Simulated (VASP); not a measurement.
# TaH (Fm-3m) in VASP: a series of runs

The runs below take TaH through single point, with PBE, r2SCAN.

Everything below comes from runs of VASP 6.6.1. Logs are shortened: lines on timing, memory, paths and dates and some standing lists are left out, and cuts for length are marked.

### Step 1. The cell of the first run

The structure is cubic, space group Fm-3m (No. 225). Conventional cell: a = 4.320 Å, b = 4.320 Å, c = 4.320 Å, α = 90.00°, β = 90.00°, γ = 90.00°. Within 2.9 Å of Ta (site symmetry m-3m) lie 6 H at 2.16 Å. H (site symmetry m-3m) has 6 Ta at 2.16 Å within 2.9 Å.

### Step 2. Single point, PBE

Contents of INCAR:

```
SYSTEM = TaH
  PREC = Accurate
  ENCUT = 500
  EDIFF = 1E-6
  ISMEAR = 0
  SIGMA = 0.1
  LREAL = .FALSE.
  LASPH = .TRUE.
  NELM = 120
  ALGO = Normal
  ISIF = 2
  LWAVE = .FALSE.
  LCHARG = .FALSE.
  GGA = PE
  NBANDS = 13
  GGA_COMPAT = .FALSE.
```

Contents of KPOINTS:

```
Automatic mesh
0
G
  18 18 18
  0 0 0
```

Contents of POSCAR:

```
TaH
1.0
    0.0000000000      2.1597946056      2.1597946056
    2.1597946056      0.0000000000      2.1597946056
    2.1597946056      2.1597946056      0.0000000000
Ta H
1 1
Direct
    0.0000000000      0.0000000000      0.0000000000
    0.5000000000      0.5000000000      0.5000000000
```

Potentials or basis: VASP PAW PBE potentials, release 64 (Ta_pv, H).

The run is started by

```sh
$ cat potpaw_PBE.64/Ta_pv/POTCAR potpaw_PBE.64/H/POTCAR > POTCAR
$ mpirun -np 1 vasp_std > vasp.out
```

OUTCAR:

```text
SYSTEM = TaH
   PREC = Accurate
   ENCUT = 500
   EDIFF = 1E-6
   ISMEAR = 0
   LREAL = .FALSE.
   LASPH = .TRUE.
   NELM = 120
   ISIF = 2
   GGA = PE

 ion  position               nearest neighbor table
   1  0.000  0.000  0.000-   2 2.16   2 2.16   2 2.16   2 2.16   2 2.16   2 2.16
   2  0.500  0.500  0.500-   1 2.16   1 2.16   1 2.16   1 2.16   1 2.16   1 2.16

  LATTYP: Found a face centered cubic cell.
 ALAT       =     4.3195892112

  Lattice vectors:

 A1 = (   0.0000000000,   2.1597946056,   2.1597946056)
 A2 = (   2.1597946056,   0.0000000000,   2.1597946056)
 A3 = (   2.1597946056,   2.1597946056,   0.0000000000)

Analysis of symmetry for initial positions (statically):
=====================================================================
 Subroutine PRICEL returns:
 Original cell was already a primitive cell.

 Routine SETGRP: Setting up the symmetry group for a
 face centered cubic supercell.

 Subroutine GETGRP returns: Found 48 space group operations
 (whereof 48 operations were pure point group operations)
 out of a pool of 48 trial point group operations.

The static configuration has the point symmetry O_h .

Analysis of symmetry for dynamics (positions and initial velocities):
=====================================================================
 Subroutine PRICEL returns:
 Original cell was already a primitive cell.

 Routine SETGRP: Setting up the symmetry group for a
 face centered cubic supercell.

 Subroutine GETGRP returns: Found 48 space group operations
 (whereof 48 operations were pure point group operations)
 out of a pool of 48 trial point group operations.

The dynamic configuration has the point symmetry O_h .

 Subroutine INISYM returns: Found 48 space group operations
 (whereof 48 operations are pure point group operations),
 and found     1 'primitive' translations

----------------------------------------------------------------------------------------

                                     Primitive cell

  volume of cell :      20.1496

  direct lattice vectors                    reciprocal lattice vectors
     0.000000000  2.159794606  2.159794606    -0.231503495  0.231503495  0.231503495
     2.159794606  0.000000000  2.159794606     0.231503495 -0.231503495  0.231503495
     2.159794606  2.159794606  0.000000000     0.231503495  0.231503495 -0.231503495

  length of vectors
     3.054410823  3.054410823  3.054410823     0.400975816  0.400975816  0.400975816

  position of ions in fractional coordinates (direct lattice)
     0.000000000  0.000000000  0.000000000
     0.500000000  0.500000000  0.500000000

  ion indices of the primitive-cell ions
   primitive index   ion index
                 1           1
                 2           2

----------------------------------------------------------------------------------------

 KPOINTS: Automatic mesh

Automatic generation of k-mesh.
 Grid dimensions read from file:
 generate k-points for:   18   18   18

 Generating k-lattice:

  Cartesian coordinates                     Fractional coordinates (reciprocal lattice)
    -0.012861305  0.012861305  0.012861305     0.055555556  0.000000000  0.000000000
     0.012861305 -0.012861305  0.012861305     0.000000000  0.055555556  0.000000000
     0.012861305  0.012861305 -0.012861305     0.000000000  0.000000000  0.055555556

  Length of vectors
     0.022276434  0.022276434  0.022276434

  Shift w.r.t. Gamma in fractional coordinates (k-lattice)
     0.000000000  0.000000000  0.000000000

 Subroutine IBZKPT returns following result:
 ===========================================

 Found    195 irreducible k-points:

 Following reciprocal coordinates:
            Coordinates               Weight
  0.000000  0.000000  0.000000      1.000000
  0.055556  0.000000  0.000000      8.000000
  0.111111  0.000000  0.000000      8.000000
  0.166667  0.000000  0.000000      8.000000
  0.222222  0.000000  0.000000      8.000000
  0.277778  0.000000  0.000000      8.000000
[... 16 lines left out ...]
 -0.277778  0.055556  0.000000     24.000000
 -0.222222  0.055556  0.000000     24.000000
 [... further k-points ...]
   k-points           NKPTS =    195   k-points in BZ     NKDIM =    195   number of bands    NBANDS=     13
   number of dos      NEDOS =    301   number of ions     NIONS =      2
   total plane-waves  NPLWV =  13824
   dimension x,y,z NGX =    24 NGY =   24 NGZ =   24
   dimension x,y,z NGXF=    48 NGYF=   48 NGZF=   48
   ions per type =               1   1
   NGX,Y,Z   is equivalent  to a cutoff of  13.06, 13.06, 13.06 a.u.
   NGXF,Y,Z  is equivalent  to a cutoff of  26.13, 26.13, 26.13 a.u.
 SYSTEM =  TaH
   PREC   = accura    normal or accurate (medium, high low for compatibility)
   ISTART =      0    job   : 0-new  1-cont  2-samecut
   ICHARG =      2    charge: 1-file 2-atom 10-const
   ISPIN  =      1    spin polarized calculation?
   LNONCOLLINEAR =      F non collinear calculations
   LSORBIT =      F    spin-orbit coupling
   LASPH  =      T    aspherical Exc in radial PAW
   ENCUT  =  500.0 eV  36.75 Ry    6.06 a.u.   5.57  5.57  5.57*2*pi/ulx,y,z
   NELM   =    120;   NELMIN=  2; NELMDL= -5     # of ELM steps
   EDIFF  = 0.1E-05   stopping-criterion for ELM
   LREAL  =      F    real-space projection
   EDIFFG = 0.1E-04   stopping-criterion for IOM
   NSW    =      0    number of steps for IOM
   IBRION =     -1    ionic relax: 0-MD 1-quasi-New 2-CG
   NFREE  =      0    steps in history (QN), initial steepest desc. (CG)
   ISIF   =      2    stress and relaxation
   ISYM   =      2    0-nonsym 1-usesym 2-fastsym
   POTIM  = 0.5000    time-step for ionic-motion
   TEBEG  =    0.0;   TEEND  =   0.0 temperature during run
   PSTRESS=    0.0 pullay stress
   NELECT =      12.0000    total number of electrons
   NUPDOWN=      -1.0000    fix difference up-down
   EMIN   =  10.00;   EMAX   =-10.00  energy-range for DOS
   EFERMI =   0.00;   METHOD = LEGACY
   ISMEAR =     0;   SIGMA  =   0.10  broadening in eV -4-tet -1-fermi 0-gaus
   EFERMI_NEDOS =   21; number of points for ismear=-14 and -15
   IALGO  =     38    algorithm
   IMIX   =      4    mixing-type and parameters
     AMIX     =   0.40;   BMIX     =  1.00
     AMIX_MAG =   1.60;   BMIX_MAG =  1.00
  volume/ion in A,a.u.               =      10.07        67.99
  Fermi-wavevector in a.u.,A,eV,Ry     =   1.377356  2.602825 25.811733  1.897109
  Thomas-Fermi vector in A             =   2.502517
   LORBIT       =      0    0 simple, 1 ext, 2 COOP (PROOUT), +10 PAW based schemes
   GGA     = PE    functional components
   LHFCALC =     F    Hartree Fock is set to
   AEXX    =    0.0000 exact exchange contribution
   IVDW    =     0    specifies the selected vdW correction
   LEPSILON=     F    determine dielectric tensor
   LRPA    =     F    only Hartree local field effects (RPA)
 non-spin polarized calculation
 Gauss-broadening in eV      SIGMA  =   0.10
  energy-cutoff  :      500.00
  volume of cell :       20.15
 maximum number of plane-waves:       532
   NGX = 11   NGY = 11   NGZ = 11

 number of electron      11.9999999 magnetization

 Free energy of the ion-electron system (eV)
  ---------------------------------------------------
  ext. energy  EPLUGINS =         0.00000000
  ---------------------------------------------------
  free energy    TOTEN  =       -15.29100123 eV

  energy without entropy =      -15.28586272  energy(sigma->0) =      -15.28843198

 E-fermi :   6.1868     XC(G=0): -12.5928

 val. band max:        6.1783278886   @ k =   0.2222   0.1111   0.0000
 cond. band min:       6.1920666144   @ k =  -0.2778   0.0556   0.0000
 fundamental gap:      0.0137387258
 Fermi energy:         6.1868401662

 k-point     1 :       0.0000    0.0000    0.0000
  band No.  band energies     occupation
      1     -27.8840      2.00000
      2     -27.8840      2.00000
      3     -27.8840      2.00000
      4      -4.9208      2.00000
      5       6.1493      1.40434
      6       6.1493      1.40432
      7       6.1493      1.40432
      8       8.7703      0.00000
      9       8.7703      0.00000
     10      14.1872      0.00000
     11      17.8560      0.00000
     12      20.0512      0.00000
     13      20.0512      0.00000

 k-point     2 :       0.0556    0.0000    0.0000
  band No.  band energies     occupation
      1     -27.9118      2.00000
      2     -27.8874      2.00000
      3     -27.8874      2.00000
      4      -4.8144      2.00000
      5       6.0392      1.96326
      6       6.2031      0.81769
      7       6.2031      0.81767
      8       8.6969      0.00000
      9       8.6969      0.00000
     10      13.8430      0.00000
     11      18.0987      0.00000
     12      20.0727      0.00000
     13      20.2921      0.00000

 k-point     3 :       0.1111    0.0000    0.0000
  band No.  band energies     occupation
      1     -27.9911      2.00000
      2     -27.8970      2.00000
      3     -27.8970      2.00000
      4      -4.5025      2.00000
      5       5.7272      2.00000
      6       6.3377      0.03288
      7       6.3377      0.03288
      8       8.5311      0.00000
      9       8.5311      0.00000
     10      13.0992      0.00000
     11      18.7760      0.00000
     12      20.0725      0.00000
     13      20.9800      0.00000
[... 305 lines left out ...]
 k-point    23 :      -0.2778    0.0556    0.0000
  band No.  band energies     occupation
      1     -28.4495      2.00000
      2     -27.9840      2.00000
      3     -27.9462      2.00000
      4      -2.2636      2.00000
      5       3.7507      2.00000
      6       5.9567      1.99886
      7       6.1921      0.94108
      8       8.8073      0.00000
      9       9.7474      0.00000
     10      11.7410      0.00000
     11      20.0354      0.00000
     12      20.2259      0.00000
     13      23.5130      0.00000

 k-point    24 :      -0.2222    0.0556    0.0000
  band No.  band energies     occupation
      1     -28.3067      2.00000
      2     -27.9644      2.00000
      3     -27.9268      2.00000
      4      -3.0427      2.00000
      5       4.4500      2.00000
      6       6.1601      1.29467
      7       6.4568      0.00013
      8       8.2462      0.00000
      9       9.2122      0.00000
     10      11.8698      0.00000
     11      20.0701      0.00000
     12      21.0954      0.00000
     13      22.3480      0.00000

 [... further k-points ...]
[... 5 lines left out ...]
  --------------------------------------------------------------------------------------
  -------------------------------------------------------------------------------------
  Total        0.0095216      0.0095216      0.0095216     -0.0000000     -0.0000000     -0.0000000
  in kB        0.7571002      0.7571002      0.7571002     -0.0000000     -0.0000000     -0.0000000
  external PRESSURE =       0.7571002 kB  Pullay stress =       0.0000000 kB

 VOLUME and BASIS-vectors are now :
 -----------------------------------------------------------------------------
  energy-cutoff  :      500.00
  volume of cell :       20.15
      direct lattice vectors                 reciprocal lattice vectors
     0.000000000  2.159794606  2.159794606    -0.231503495  0.231503495  0.231503495
     2.159794606  0.000000000  2.159794606     0.231503495 -0.231503495  0.231503495
     2.159794606  2.159794606  0.000000000     0.231503495  0.231503495 -0.231503495

 POSITION                                       TOTAL-FORCE (eV/Angst)
 -----------------------------------------------------------------------------------
      0.00000      0.00000      0.00000        -0.000000     -0.000000     -0.000000
      2.15979      2.15979      2.15979         0.000000      0.000000      0.000000
 -----------------------------------------------------------------------------------
    total drift:                                0.000000     -0.000000     -0.000000

  FREE ENERGIE OF THE ION-ELECTRON SYSTEM (eV)
  ---------------------------------------------------
  free  energy   TOTEN  =       -15.2910012346 eV

  energy  without entropy=      -15.2858627219  energy(sigma->0) =      -15.28843198
```

It took 21 s on 1 thread of Intel Xeon 8481C, shared host; peak memory 0.18 GiB.

Results:

```yaml
Free_energy: -15.2910 eV
Pressure: 0.1 GPa
Band_gap_on_the_k_mesh: zero (bands 6 and 7 overlap by 2.04 eV)
```

Caveat: spin-orbit coupling is left out, which moves the levels of the heavy elements.

### Step 3. Single point, r2SCAN

POSCAR is that of step 2.

Contents of INCAR.step1:

```
ALGO     = Normal         # electronic algorithm
EDIFF    = 1E-5           # SCF threshold, eV
ENCUT    = 550            # plane-wave cutoff, eV
GGA      = PE             # functional
GGA_COMPAT= False        
ISMEAR   = 0              # smearing method
LASPH    = True           # aspherical terms in the spheres
LCHARG   = False          # write CHGCAR
LREAL    = False          # projectors in reciprocal space
LWAVE    = True           # write WAVECAR
NBANDS   = 13             # bands
NELM     = 120            # most SCF steps
PREC     = Accurate       # precision mode
SIGMA    = 0.1            # smearing width, eV
```

Contents of INCAR.step2:

```
ALGO     = Normal         # electronic algorithm
EDIFF    = 1E-6           # SCF threshold, eV
ENCUT    = 550            # plane-wave cutoff, eV
GGA_COMPAT= False        
ISIF     = 2              # what is computed and relaxed
ISMEAR   = 0              # smearing method
ISTART   = 1            
LASPH    = True           # aspherical terms in the spheres
LCHARG   = False          # write CHGCAR
LMIXTAU  = True         
LREAL    = False          # projectors in reciprocal space
LWAVE    = False          # write WAVECAR
METAGGA  = R2SCAN         # meta-GGA
NBANDS   = 13             # bands
NELM     = 120            # most SCF steps
PREC     = Accurate       # precision mode
SIGMA    = 0.1            # smearing width, eV
```

Contents of KPOINTS:

```
k-points
0
Gamma
  18 18 18
```

Potentials or basis: VASP PAW PBE potentials, release 64 (Ta_pv, H).

The run is started by

```sh
$ cat potpaw_PBE.64/Ta_pv/POTCAR potpaw_PBE.64/H/POTCAR > POTCAR
$ cp INCAR.step1 INCAR
$ mpirun -np 1 vasp_std > vasp.out
$ cp INCAR.step2 INCAR
$ mpirun -np 1 vasp_std > vasp.out
```

Run time: 92 s. Hardware: 1 thread of Intel Xeon (Emerald Rapids), shared host; peak memory 0.19 GiB.

Results (log left out):

| Quantity | Value |
| --- | --- |
| Free energy | -52.1695 eV |
| Pressure | -2.7 GPa |
| Band gap on the k mesh | zero (bands 6 and 7 overlap by 1.81 eV) |

Levels at points of the mesh, in eV from the Fermi level:
```
           k point  band 4  band 5  band 6  band 7  band 8  band 9
(0.00, 0.00, 0.00)  -11.78   -0.10   -0.10   -0.10    2.82    2.82
(0.50, 0.00, 0.00)   -5.98   -5.57   -0.62   -0.62    5.00    5.00
(0.50, 0.50, 0.00)   -8.99   -3.85    1.19    5.03    5.72    5.72
```

Caveat: the PAW data sets were made with another functional, which shifts forces and pressure a little; spin-orbit coupling is left out, which moves the levels of the heavy elements.
